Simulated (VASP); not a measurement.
# Si2WC3 (P-4m2) in VASP: relaxation of cell and atoms with PBE

Aim: the relaxation of cell and atoms of Si2WC3 with PBE.

All numbers are computed with VASP 6.6.1; they aren't measurements. Logs are shortened: lines on timing, memory, paths and dates and some standing lists are left out, and cuts for length are marked.

### Step 1. The cell of the first run

Symmetry: P-4m2, No. 115, tetragonal system. The conventional cell has a = 3.207 Å, b = 3.207 Å, c = 7.193 Å, α = 90.00°, β = 90.00°, γ = 90.00°. Within 3.3 Å of Si (site symmetry 2mm) lie 7 C at 2.43 to 2.51 Å and 2 W at 2.49 Å and 4 Si at 3.21 Å. W (site symmetry -4m2) has 4 C at 2.27 Å and 4 Si at 2.49 Å within 3.0 Å. Within 3.3 Å of C (site symmetry 2mm) lie 5 Si at 2.43 to 2.51 Å and 10 C at 2.80 to 3.21 Å and 2 W at 3.21 Å. C (site symmetry -4m2) has 4 W at 2.27 Å and 4 Si at 2.49 Å within 3.0 Å.

The cell was generated, and may not be a known phase.

### Step 2. Relaxation of cell and atoms, PBE

File INCAR:

```
  ALGO = Normal
  EDIFF = 1E-7
  EDIFFG = -0.08
  ENCUT = 600
  GGA = PE
  GGA_COMPAT = F
  IBRION = 2
  ISIF = 3
  ISMEAR = 0
  LASPH = T
  LCHARG = F
  LREAL = F
  LWAVE = F
  NELM = 120
  NELMIN = 4
  NSW = 36
  PREC = Accurate
  SIGMA = 0.2
```

File KPOINTS:

```
k-points
0
Gamma
  5 5 3
```

File POSCAR:

```
Si2WC3
1.0
    3.2070433500      0.0000000000      0.0000000000
    0.0000000000      3.2070433500      0.0000000000
    0.0000000000      0.0000000000      7.1929252100
Si W C
2 1 3
Direct
    0.5000000000      0.0000000000      0.7344790700
    0.0000000000      0.5000000000      0.2655209300
    0.5000000000      0.5000000000      0.0000000000
    0.5000000000      0.0000000000      0.3861632900
    0.0000000000      0.5000000000      0.6138367100
    0.0000000000      0.0000000000      0.0000000000
```

Potentials or basis: VASP PAW PBE potentials, release 64 (Si, W_sv, C).

Run with:

```bash
$ cat potpaw_PBE.64/Si/POTCAR potpaw_PBE.64/W_sv/POTCAR potpaw_PBE.64/C/POTCAR > POTCAR
$ mpirun -np 1 vasp_std > vasp.out
```

OUTCAR:

```text
EDIFF = 1E-7
   EDIFFG = -0.08
   ENCUT = 600
   GGA = PE
   IBRION = 2
   ISIF = 3
   ISMEAR = 0
   LASPH = T
   LREAL = F
   NELM = 120
   NELMIN = 4
   NSW = 36
   PREC = Accurate

 ion  position               nearest neighbor table
   1  0.500  0.000  0.734-   5 2.43   5 2.43   5 2.43   5 2.43   3 2.49   6 2.49   6 2.49   3 2.49
                             4 2.51
   2  0.000  0.500  0.266-   4 2.43   4 2.43   4 2.43   4 2.43   6 2.49   3 2.49   6 2.49   3 2.49
                             5 2.51
   3  0.500  0.500  0.000-   6 2.27   6 2.27   6 2.27   6 2.27   2 2.49   2 2.49   1 2.49   1 2.49

   4  0.500  0.000  0.386-   2 2.43   2 2.43   2 2.43   2 2.43   1 2.51
   5  0.000  0.500  0.614-   1 2.43   1 2.43   1 2.43   1 2.43   2 2.51
   6  0.000  0.000  0.000-   3 2.27   3 2.27   3 2.27   3 2.27   2 2.49   1 2.49   1 2.49   2 2.49

  LATTYP: Found a simple tetragonal cell.
 ALAT       =     3.2070433500
 C/A-ratio  =     2.2428525046

  Lattice vectors:

 A1 = (   3.2070433500,   0.0000000000,   0.0000000000)
 A2 = (   0.0000000000,   3.2070433500,   0.0000000000)
 A3 = (   0.0000000000,   0.0000000000,   7.1929252100)

Analysis of symmetry for initial positions (statically):
=====================================================================
 Subroutine PRICEL returns:
 Original cell was already a primitive cell.

 Routine SETGRP: Setting up the symmetry group for a
 simple tetragonal supercell.

 Subroutine GETGRP returns: Found  8 space group operations
 (whereof  8 operations were pure point group operations)
 out of a pool of 16 trial point group operations.

The static configuration has the point symmetry D_2d.

Analysis of symmetry for dynamics (positions and initial velocities):
=====================================================================
 Subroutine PRICEL returns:
 Original cell was already a primitive cell.

 Routine SETGRP: Setting up the symmetry group for a
 simple tetragonal supercell.

 Subroutine GETGRP returns: Found  8 space group operations
 (whereof  8 operations were pure point group operations)
 out of a pool of 16 trial point group operations.

The dynamic configuration has the point symmetry D_2d.

 Subroutine INISYM returns: Found  8 space group operations
 (whereof  8 operations are pure point group operations),
 and found     1 'primitive' translations

----------------------------------------------------------------------------------------

                                     Primitive cell

  volume of cell :      73.9801

  direct lattice vectors                    reciprocal lattice vectors
     3.207043350  0.000000000  0.000000000     0.311813683  0.000000000  0.000000000
     0.000000000  3.207043350  0.000000000     0.000000000  0.311813683  0.000000000
     0.000000000  0.000000000  7.192925210     0.000000000  0.000000000  0.139025497

  length of vectors
     3.207043350  3.207043350  7.192925210     0.311813683  0.311813683  0.139025497

  position of ions in fractional coordinates (direct lattice)
     0.500000000  0.000000000  0.734479070
     0.000000000  0.500000000  0.265520930
     0.500000000  0.500000000  0.000000000
     0.500000000  0.000000000  0.386163290
     0.000000000  0.500000000  0.613836710
     0.000000000  0.000000000  0.000000000

  ion indices of the primitive-cell ions
   primitive index   ion index
                 1           1
                 2           2
                 3           3
                 4           4
                 5           5
                 6           6

----------------------------------------------------------------------------------------

 KPOINTS: k-points

Automatic generation of k-mesh.
 Grid dimensions read from file:
 generate k-points for:    5    5    3

 Generating k-lattice:

  Cartesian coordinates                     Fractional coordinates (reciprocal lattice)
     0.062362737  0.000000000  0.000000000     0.200000000  0.000000000  0.000000000
     0.000000000  0.062362737  0.000000000     0.000000000  0.200000000  0.000000000
     0.000000000  0.000000000  0.046341832     0.000000000  0.000000000  0.333333333

  Length of vectors
     0.062362737  0.062362737  0.046341832

  Shift w.r.t. Gamma in fractional coordinates (k-lattice)
     0.000000000  0.000000000  0.000000000

 Subroutine IBZKPT returns following result:
 ===========================================

 Found     12 irreducible k-points:

 Following reciprocal coordinates:
            Coordinates               Weight
  0.000000  0.000000  0.000000      1.000000
  0.200000  0.000000  0.000000      4.000000
  0.400000  0.000000  0.000000      4.000000
  0.200000  0.200000  0.000000      4.000000
  0.400000  0.200000  0.000000      8.000000
  0.400000  0.400000  0.000000      4.000000
  0.000000  0.000000  0.333333      2.000000
  0.200000  0.000000  0.333333      8.000000
  0.400000  0.000000  0.333333      8.000000
  0.200000  0.200000  0.333333      8.000000
  0.400000  0.200000  0.333333     16.000000
  0.400000  0.400000  0.333333      8.000000
   k-points           NKPTS =     12   k-points in BZ     NKDIM =     12   number of bands    NBANDS=     21
   number of dos      NEDOS =    301   number of ions     NIONS =      6
   total plane-waves  NPLWV =  47040
   dimension x,y,z NGX =    28 NGY =   28 NGZ =   60
   dimension x,y,z NGXF=    56 NGYF=   56 NGZF=  120
   ions per type =               2   1   3
   NGX,Y,Z   is equivalent  to a cutoff of  14.51, 14.51, 13.87 a.u.
   NGXF,Y,Z  is equivalent  to a cutoff of  29.03, 29.03, 27.73 a.u.
 SYSTEM =  unknown system
   PREC   = accura    normal or accurate (medium, high low for compatibility)
   ISTART =      0    job   : 0-new  1-cont  2-samecut
   ICHARG =      2    charge: 1-file 2-atom 10-const
   ISPIN  =      1    spin polarized calculation?
   LNONCOLLINEAR =      F non collinear calculations
   LSORBIT =      F    spin-orbit coupling
   LASPH  =      T    aspherical Exc in radial PAW
   ENCUT  =  600.0 eV  44.10 Ry    6.64 a.u.   6.41  6.41 14.37*2*pi/ulx,y,z
   NELM   =    120;   NELMIN=  4; NELMDL= -5     # of ELM steps
   EDIFF  = 0.1E-06   stopping-criterion for ELM
   LREAL  =      F    real-space projection
   EDIFFG = -.8E-01   stopping-criterion for IOM
   NSW    =     36    number of steps for IOM
   IBRION =      2    ionic relax: 0-MD 1-quasi-New 2-CG
   NFREE  =      1    steps in history (QN), initial steepest desc. (CG)
   ISIF   =      3    stress and relaxation
   ISYM   =      2    0-nonsym 1-usesym 2-fastsym
   POTIM  = 0.5000    time-step for ionic-motion
   TEBEG  =    0.0;   TEEND  =   0.0 temperature during run
   PSTRESS=    0.0 pullay stress
   NELECT =      34.0000    total number of electrons
   NUPDOWN=      -1.0000    fix difference up-down
   EMIN   =  10.00;   EMAX   =-10.00  energy-range for DOS
   EFERMI =   0.00;   METHOD = LEGACY
   ISMEAR =     0;   SIGMA  =   0.20  broadening in eV -4-tet -1-fermi 0-gaus
   EFERMI_NEDOS =   21; number of points for ismear=-14 and -15
   IALGO  =     38    algorithm
   IMIX   =      4    mixing-type and parameters
     AMIX     =   0.40;   BMIX     =  1.00
     AMIX_MAG =   1.60;   BMIX_MAG =  1.00
  volume/ion in A,a.u.               =      12.33        83.21
  Fermi-wavevector in a.u.,A,eV,Ry     =   1.263367  2.387417 21.716194  1.596095
  Thomas-Fermi vector in A             =   2.396727
   LORBIT       =      0    0 simple, 1 ext, 2 COOP (PROOUT), +10 PAW based schemes
   GGA     = PE    functional components
   LHFCALC =     F    Hartree Fock is set to
   AEXX    =    0.0000 exact exchange contribution
   IVDW    =     0    specifies the selected vdW correction
   LEPSILON=     F    determine dielectric tensor
   LRPA    =     F    only Hartree local field effects (RPA)
 conjugate gradient relaxation of ions
 non-spin polarized calculation
 Gauss-broadening in eV      SIGMA  =   0.20
  energy-cutoff  :      600.00
  volume of cell :       73.98
 maximum number of plane-waves:      2493
 NGX is ok and might be reduce to    28

--------------------------------------- Ionic step        1  -------------------------------------------

 number of electron      33.9999998 magnetization

 Free energy of the ion-electron system (eV)
  ---------------------------------------------------
  ext. energy  EPLUGINS =         0.00000000
  ---------------------------------------------------
  free energy    TOTEN  =       -40.65202331 eV

  energy without entropy =      -40.57390954  energy(sigma->0) =      -40.61296643

------------------------ aborting loop because EDIFF is reached ----------------------------------------

  FORCE on cell =-STRESS in cart. coord.  units (eV):
  Direction    XX          YY          ZZ          XY          YZ          ZX
  --------------------------------------------------------------------------------------
  -------------------------------------------------------------------------------------
  Total      -11.5156940    -11.5156940     -3.2157511      0.0000000      0.0000000      0.0000000
  in kB     -249.3937090   -249.3937090    -69.6430527      0.0000000      0.0000000      0.0000000
  external PRESSURE =    -189.4768236 kB  Pullay stress =       0.0000000 kB
[... 101 lines left out ...]
  FREE ENERGIE OF THE ION-ELECTRON SYSTEM (eV)
  ---------------------------------------------------
  free  energy   TOTEN  =       -43.7005161349 eV

  energy  without entropy=      -43.6612639338  energy(sigma->0) =      -43.68089003

 E-fermi :  11.4563     XC(G=0): -12.8646

 val. band max:       11.3932330958   @ k =   0.0000   0.0000   0.0000
 cond. band min:      11.4704968983   @ k =   0.0000   0.0000   0.3333
 fundamental gap:      0.0772638026
 Fermi energy:        11.4562902006

 k-point     1 :       0.0000    0.0000    0.0000
  band No.  band energies     occupation
      1     -62.9897      2.00000
      2     -27.3241      2.00000
      3     -27.0642      2.00000
      4     -27.0642      2.00000
      5      -6.2211      2.00000
      6      -3.1372      2.00000
[... 262 lines left out ...]
      5      -1.5673      2.00000
      6      -0.9340      2.00000
[... 13 lines left out ...]
     20      12.9881      0.00000
     21      13.4918      0.00000

[... ionic steps 4 to 7 ...]

--------------------------------------- Ionic step        8  -------------------------------------------

 number of electron      34.0000000 magnetization

------------------------ aborting loop because EDIFF is reached ----------------------------------------

  FORCE on cell =-STRESS in cart. coord.  units (eV):
  Direction    XX          YY          ZZ          XY          YZ          ZX
  --------------------------------------------------------------------------------------
  -------------------------------------------------------------------------------------
  Total       -0.6758939     -0.6758939      0.2897699      0.0000000     -0.0000000      0.0000000
  in kB      -17.4241772    -17.4241772      7.4701108      0.0000000     -0.0000000      0.0000000
  external PRESSURE =      -9.1260812 kB  Pullay stress =       0.0000000 kB
[... 65 lines left out ...]
  energy  without entropy=      -46.1879618803  energy(sigma->0) =      -46.20497230

--------------------------------------- Ionic step       10  -------------------------------------------

 number of electron      34.0000000 magnetization

 Free energy of the ion-electron system (eV)
  ---------------------------------------------------
  ext. energy  EPLUGINS =         0.00000000
  ---------------------------------------------------
  free energy    TOTEN  =       -46.22788631 eV

  energy without entropy =      -46.19459442  energy(sigma->0) =      -46.21124036

 E-fermi :   9.9908     XC(G=0): -12.3525

 val. band max:        9.9787657693   @ k =   0.0000   0.0000   0.3333
 cond. band min:      10.1342781461   @ k =   0.4000   0.4000   0.0000
 fundamental gap:      0.1555123768
 Fermi energy:         9.9908458303

 k-point     1 :       0.0000    0.0000    0.0000
  band No.  band energies     occupation
      1     -64.6227      2.00000
      2     -28.8836      2.00000
      3     -28.6618      2.00000
      4     -28.6618      2.00000
      5      -6.6947      2.00000
      6      -3.7184      2.00000
[... 310 lines left out ...]
  FREE ENERGIE OF THE ION-ELECTRON SYSTEM (eV)
  ---------------------------------------------------
  free  energy   TOTEN  =       -46.2278863052 eV

  energy  without entropy=      -46.1945944179  energy(sigma->0) =      -46.21124036

 reached required accuracy - stopping structural energy minimisation
```

Wall time 3.2 min (1 thread of Intel Xeon 8481C, shared host); peak memory 0.23 GiB.

Results:

- Free energy: -46.2279 eV
- Relaxed volume: 10.35 Å³/atom
- Relaxed cell: a = 2.895 Å, b = 2.895 Å, c = 7.410 Å, α = 90.00°, β = 90.00°, γ = 90.00°
- Space group after relaxing (to 0.1 Å): P-4m2 (No. 115)
- Energy gained by relaxing: 929.3 meV/atom
- Ionic steps: 10
- Pressure after relaxing: -0.7 GPa
- Largest force after relaxing: 0.059 eV/Å
- Band gap on the k mesh: zero (bands 17 and 18 overlap by 1.28 eV)

Forces on the atoms (eV/Å):
```
Si   0.000  0.000  0.059
Si   0.000  0.000 -0.059
W    0.000  0.000  0.000
C    0.000  0.000 -0.031
C    0.000  0.000  0.031
C    0.000  0.000  0.000
```

Stress tensor (GPa, compression positive):
```
-0.57  0.00  0.00
 0.00 -0.57  0.00
 0.00  0.00 -1.09
```

The path:
| step | energy change (eV) | largest force (eV/Å) | pressure (GPa) | volume (Å³) |
| --- | --- | --- | --- | --- |
| 1 | 0.0000 | 4.2428 | -18.95 | 73.98 |
| 2 | -2.9505 | 4.7746 | 12.09 | 59.34 |
| 3 | -3.0485 | 4.5490 | 27.30 | 56.32 |
| 4 | -4.4173 | 2.2126 | 28.62 | 56.03 |
| 5 | -4.7652 | 1.5754 | 35.59 | 55.75 |
| 6 | -5.4592 | 0.1544 | -10.18 | 64.62 |
| 7 | -5.5609 | 0.4463 | -0.37 | 62.02 |
| 8 | -5.5607 | 0.4245 | -0.91 | 62.15 |
| 9 | -5.5700 | 0.2696 | -0.87 | 62.13 |
| 10 | -5.5759 | 0.0586 | -0.74 | 62.11 |

Final structure:
```xyz
6
Lattice="2.8951 0.0000 0.0000 0.0000 2.8951 0.0000 0.0000 0.0000 7.4105" Properties=species:S:1:pos:R:3 pbc="T T T"
Si    1.4475    0.0000    4.7320
Si    0.0000    1.4475    2.6785
W     1.4475    1.4475    0.0000
C     1.4475    0.0000    2.6734
C     0.0000    1.4475    4.7370
C     2.8951    2.8951    0.0000
```

Levels at points of the mesh, in eV from the Fermi level:
| k point | band 14 | band 15 | band 16 | band 17 | band 18 | band 19 | band 20 | band 21 |
| --- | --- | --- | --- | --- | --- | --- | --- | --- |
| (0.00, 0.00, 0.00) | -1.17 | -0.82 | -0.10 | -0.10 | 0.19 | 1.23 | 1.23 | 1.35 |

Caveat: the k points lie up to 0.43 Å⁻¹ apart in the final cell, too coarse for converged energies and pressures of a metal; the volume moved by over 15 % at a fixed basis, so the end points are rough; spin-orbit coupling is left out, which moves the levels of the heavy elements; the relaxation stopped at a loose force limit of 0.08 eV/Å, so its end isn't a converged minimum.

The gap in the log of VASP goes by the Fermi energy; the results here count the filled bands.